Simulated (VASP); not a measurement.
# BiBr2 (I4/mmm) in VASP: single point with PBE

Aim: the single point of BiBr2 with PBE.

Everything below comes from runs of VASP 6.6.1. Logs are shortened: lines on timing, memory, paths and dates and some standing lists are left out, and cuts for length are marked.

### Step 1. The cell of the first run

The structure is tetragonal, space group I4/mmm (No. 139). The conventional cell has a = 4.137 Å, b = 4.137 Å, c = 10.150 Å, α = 90.00°, β = 90.00°, γ = 90.00°. Within 4.4 Å of Bi (site symmetry 4/mmm) lie 10 Br at 3.37 to 3.40 Å and 4 Bi at 4.14 Å. Within 4.4 Å of Br (site symmetry 4mm) lie 9 Br at 3.35 to 4.14 Å and 5 Bi at 3.37 to 3.40 Å.

### Step 2. Single point, PBE

INCAR reads:

```
  PREC = Accurate
  ENCUT = 500
  EDIFF = 1E-6
  ISMEAR = 0
  SIGMA = 0.1
  LREAL = F
  LASPH = T
  NELM = 120
  ALGO = Normal
  ISIF = 2
  LWAVE = F
  LCHARG = F
  GGA = PE
  NBANDS = 22
  GGA_COMPAT = F
```

KPOINTS reads:

```
Automatic mesh
0
Gamma
  6 6 6
```

POSCAR reads:

```
BiBr2
1.0
   -2.0687084317      2.0687084317      5.0748003714
    2.0687084317     -2.0687084317      5.0748003714
    2.0687084317      2.0687084317     -5.0748003714
Bi Br
1 2
Direct
    0.0000000000      0.0000000000      0.0000000000
    0.6650000000      0.6650000000      0.0000000000
    0.3350000000      0.3350000000      0.0000000000
```

Potentials or basis: VASP PAW PBE potentials, release 64 (Bi_d, Br).

Run with:

```
> cat potpaw_PBE.64/Bi_d/POTCAR potpaw_PBE.64/Br/POTCAR > POTCAR
> mpirun -np 1 vasp_std > vasp.out
```

OUTCAR:

```text
PREC = Accurate
   ENCUT = 500
   EDIFF = 1E-6
   ISMEAR = 0
   LREAL = F
   LASPH = T
   NELM = 120
   ISIF = 2
   GGA = PE

 ion  position               nearest neighbor table
   1  0.000  0.000  0.000-
   2  0.665  0.665  0.000-
   3  0.335  0.335  0.000-

  LATTYP: Found a body centered tetragonal cell.
 ALAT       =     4.1374168634
 C/A-ratio  =     2.4531249999

  Lattice vectors:

 A1 = (  -2.0687084317,   2.0687084317,   5.0748003714)
 A2 = (   2.0687084317,  -2.0687084317,   5.0748003714)
 A3 = (   2.0687084317,   2.0687084317,  -5.0748003714)

Analysis of symmetry for initial positions (statically):
=====================================================================
 Subroutine PRICEL returns:
 Original cell was already a primitive cell.

 Routine SETGRP: Setting up the symmetry group for a
 body centered tetragonal supercell.

 Subroutine GETGRP returns: Found 16 space group operations
 (whereof 16 operations were pure point group operations)
 out of a pool of 16 trial point group operations.

The static configuration has the point symmetry D_4h.

Analysis of symmetry for dynamics (positions and initial velocities):
=====================================================================
 Subroutine PRICEL returns:
 Original cell was already a primitive cell.

 Routine SETGRP: Setting up the symmetry group for a
 body centered tetragonal supercell.

 Subroutine GETGRP returns: Found 16 space group operations
 (whereof 16 operations were pure point group operations)
 out of a pool of 16 trial point group operations.

The dynamic configuration has the point symmetry D_4h.

 Subroutine INISYM returns: Found 16 space group operations
 (whereof 16 operations are pure point group operations),
 and found     1 'primitive' translations

----------------------------------------------------------------------------------------

                                     Primitive cell

  volume of cell :      86.8715

  direct lattice vectors                    reciprocal lattice vectors
    -2.068708432  2.068708432  5.074800371     0.000000000  0.241696699  0.098526043
     2.068708432 -2.068708432  5.074800371     0.241696699  0.000000000  0.098526043
     2.068708432  2.068708432 -5.074800371     0.241696699  0.241696699  0.000000000

[... 81 lines left out ...]
   LSORBIT =      F    spin-orbit coupling
   LASPH  =      T    aspherical Exc in radial PAW
   ENCUT  =  500.0 eV  36.75 Ry    6.06 a.u.  10.68 10.68 10.68*2*pi/ulx,y,z
   NELM   =    120;   NELMIN=  2; NELMDL= -5     # of ELM steps
   EDIFF  = 0.1E-05   stopping-criterion for ELM
   LREAL  =      F    real-space projection
   EDIFFG = 0.1E-04   stopping-criterion for IOM
   NSW    =      0    number of steps for IOM
   IBRION =     -1    ionic relax: 0-MD 1-quasi-New 2-CG
   NFREE  =      0    steps in history (QN), initial steepest desc. (CG)
   ISIF   =      2    stress and relaxation
   ISYM   =      2    0-nonsym 1-usesym 2-fastsym
   POTIM  = 0.5000    time-step for ionic-motion
   TEBEG  =    0.0;   TEEND  =   0.0 temperature during run
   PSTRESS=    0.0 pullay stress
   NELECT =      29.0000    total number of electrons
   NUPDOWN=      -1.0000    fix difference up-down
   EMIN   =  10.00;   EMAX   =-10.00  energy-range for DOS
   EFERMI =   0.00;   METHOD = LEGACY
   ISMEAR =     0;   SIGMA  =   0.10  broadening in eV -4-tet -1-fermi 0-gaus
   EFERMI_NEDOS =   21; number of points for ismear=-14 and -15
   IALGO  =     38    algorithm
   IMIX   =      4    mixing-type and parameters
     AMIX     =   0.40;   BMIX     =  1.00
     AMIX_MAG =   1.60;   BMIX_MAG =  1.00
  volume/ion in A,a.u.               =      28.96       195.41
  Fermi-wavevector in a.u.,A,eV,Ry     =   1.135660  2.146086 17.547755  1.289724
  Thomas-Fermi vector in A             =   2.272365
   LORBIT       =      0    0 simple, 1 ext, 2 COOP (PROOUT), +10 PAW based schemes
   GGA     = PE    functional components
   LHFCALC =     F    Hartree Fock is set to
   AEXX    =    0.0000 exact exchange contribution
   IVDW    =     0    specifies the selected vdW correction
   LEPSILON=     F    determine dielectric tensor
   LRPA    =     F    only Hartree local field effects (RPA)
 non-spin polarized calculation
 Gauss-broadening in eV      SIGMA  =   0.10
  energy-cutoff  :      500.00
  volume of cell :       86.87
 maximum number of plane-waves:      2239
 NGX is ok and might be reduce to    48

 number of electron      29.0000002 magnetization

 Free energy of the ion-electron system (eV)
  ---------------------------------------------------
  ext. energy  EPLUGINS =         0.00000000
  ---------------------------------------------------
  free energy    TOTEN  =        -7.49025649 eV

  energy without entropy =       -7.48072245  energy(sigma->0) =       -7.48548947

 E-fermi :   4.8521     XC(G=0):  -9.4604

 val. band max:        4.7801381671   @ k =   0.3333   0.1667   0.0000
 cond. band min:       4.8930484245   @ k =  -0.1667  -0.3333   0.1667
 fundamental gap:      0.1129102574
 Fermi energy:         4.8521483868

 k-point     1 :       0.0000    0.0000    0.0000
  band No.  band energies     occupation
      1     -19.3389      2.00000
      2     -19.3156      2.00000
      3     -19.3156      2.00000
      4     -19.3006      2.00000
      5     -19.2718      2.00000
      6     -11.3202      2.00000
[... 589 lines left out ...]
     21      12.7437      0.00000
     22      13.4089      0.00000

 [... further k-points ...]

------------------------ aborting loop because EDIFF is reached ----------------------------------------

  FORCE on cell =-STRESS in cart. coord.  units (eV):
  Direction    XX          YY          ZZ          XY          YZ          ZX
  --------------------------------------------------------------------------------------
  -------------------------------------------------------------------------------------
  Total       -0.3989545     -0.3989545     -1.0700800      0.0000000     -0.0000000      0.0000000
  in kB       -7.3579429     -7.3579429    -19.7355532      0.0000000     -0.0000000      0.0000000
  external PRESSURE =     -11.4838130 kB  Pullay stress =       0.0000000 kB

 VOLUME and BASIS-vectors are now :
 -----------------------------------------------------------------------------
  energy-cutoff  :      500.00
  volume of cell :       86.87
      direct lattice vectors                 reciprocal lattice vectors
    -2.068708432  2.068708432  5.074800371     0.000000000  0.241696699  0.098526043
     2.068708432 -2.068708432  5.074800371     0.241696699  0.000000000  0.098526043
     2.068708432  2.068708432 -5.074800371     0.241696699  0.241696699  0.000000000

 POSITION                                       TOTAL-FORCE (eV/Angst)
 -----------------------------------------------------------------------------------
      0.00000      0.00000      0.00000        -0.000000     -0.000000     -0.000000
      0.00000      0.00000      6.74948         0.000000      0.000000     -0.321514
      0.00000      0.00000      3.40012        -0.000000     -0.000000      0.321514
 -----------------------------------------------------------------------------------
    total drift:                               -0.000000     -0.000000      0.000000

  FREE ENERGIE OF THE ION-ELECTRON SYSTEM (eV)
  ---------------------------------------------------
  free  energy   TOTEN  =        -7.4902564896 eV

  energy  without entropy=       -7.4807224467  energy(sigma->0) =       -7.48548947
```

OSZICAR:

```text
N       E                     dE             d eps       ncg     rms          rms(c)
DAV:   1     0.257611871789E+03    0.25761E+03   -0.12956E+04  1320   0.124E+03
DAV:   2     0.179014498782E+02   -0.23971E+03   -0.22812E+03  1434   0.336E+02
DAV:   3    -0.731803840446E+01   -0.25219E+02   -0.24324E+02  1610   0.112E+02
DAV:   4    -0.813491129977E+01   -0.81687E+00   -0.81320E+00  1596   0.223E+01
DAV:   5    -0.816105251144E+01   -0.26141E-01   -0.26138E-01  1868   0.399E+00    0.715E+00
DAV:   6    -0.751051973467E+01    0.65053E+00   -0.16515E+00  1560   0.609E+00    0.368E+00
DAV:   7    -0.749373807543E+01    0.16782E-01   -0.25968E-01  1694   0.203E+00    0.136E+00
DAV:   8    -0.749182811742E+01    0.19100E-02   -0.47128E-02  1538   0.137E+00    0.337E-01
DAV:   9    -0.749020712479E+01    0.16210E-02   -0.12216E-02  1640   0.505E-01    0.124E-01
DAV:  10    -0.749028454054E+01   -0.77416E-04   -0.11123E-03  1554   0.187E-01    0.623E-02
DAV:  11    -0.749026130180E+01    0.23239E-04   -0.16113E-04  1726   0.801E-02    0.104E-02
DAV:  12    -0.749025658457E+01    0.47172E-05   -0.46403E-05  1558   0.302E-02    0.918E-03
DAV:  13    -0.749025648957E+01    0.95003E-07   -0.32010E-06  1604   0.101E-02
   1 F= -.74902565E+01 E0= -.74854895E+01  d E =-.953404E-02
```

Run time: 2.8 min. Hardware: 1 thread of Intel Xeon 8481C, shared host; peak memory 0.33 GiB.

Results:

```yaml
Free_energy: -7.4903 eV
Pressure: -1.1 GPa
Largest_force: 0.322 eV/Å
Band_gap_on_the_k_mesh: zero (an odd number of electrons rules out a gap without spin polarisation)
```

Forces in eV/Å, atoms in the order of the input:
```
Bi   0.000  0.000  0.000
Br   0.000  0.000 -0.322
Br   0.000  0.000  0.322
```

Caveat: spin-orbit coupling is left out, which moves the levels of the heavy elements; an odd number of electrons without spin polarisation forces a metal; a magnetic or distorted state may lie lower.

The gap in the log of VASP goes by the Fermi energy; the results here count the filled bands.